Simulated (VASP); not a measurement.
A run of VASP 6.6.1:

INCAR

```
SYSTEM = As
ALGO     = Normal         ! electronic algorithm
EDIFF    = 1E-8           ! SCF threshold, eV
ENCUT    = 400            ! plane-wave cutoff, eV
GGA      = PE             ! functional
GGA_COMPAT= .FALSE.      
ISIF     = 2              ! what is computed and relaxed
ISMEAR   = -1             ! smearing method
LASPH    = .TRUE.         ! aspherical terms in the spheres
LCHARG   = .FALSE.        ! write CHGCAR
LEFG     = .TRUE.       
LREAL    = .FALSE.        ! projectors in reciprocal space
LWAVE    = .FALSE.        ! write WAVECAR
NBANDS   = 22             ! bands
NELM     = 120            ! most SCF steps
PREC     = Accurate       ! precision mode
SIGMA    = 0.05           ! smearing width, eV
```

KPOINTS

```
k-points
0
G
  10 10 10
  0 0 0
```

File POSCAR:

```
As
1.0
    1.8797494575      1.0852738553      3.4857700000
   -1.8797494575      1.0852738553      3.4857700000
    0.0000000000     -2.1705477106      3.4857700000
As
2
Direct
    0.2275400000      0.2275400000      0.2275400000
    0.7724600000      0.7724600000      0.7724600000
```

Potentials or basis: VASP PAW PBE potentials, release 64 (As_d).

Launch:

```console
$ cat potpaw_PBE.64/As_d/POTCAR > POTCAR
$ mpirun -np 1 vasp_std > vasp.out
```

Hardware: 1 thread of AMD EPYC 7R43 64-Core Processor (Zen 3), on a shared host.

Question: Estimate the wall time of this run.

Answer: Wall time 2.4 min on 1 thread of AMD EPYC 7R43 64-Core Processor (Zen 3) (shared host), peak memory 0.15 GiB. Counts: scf iterations 14, k points 116.
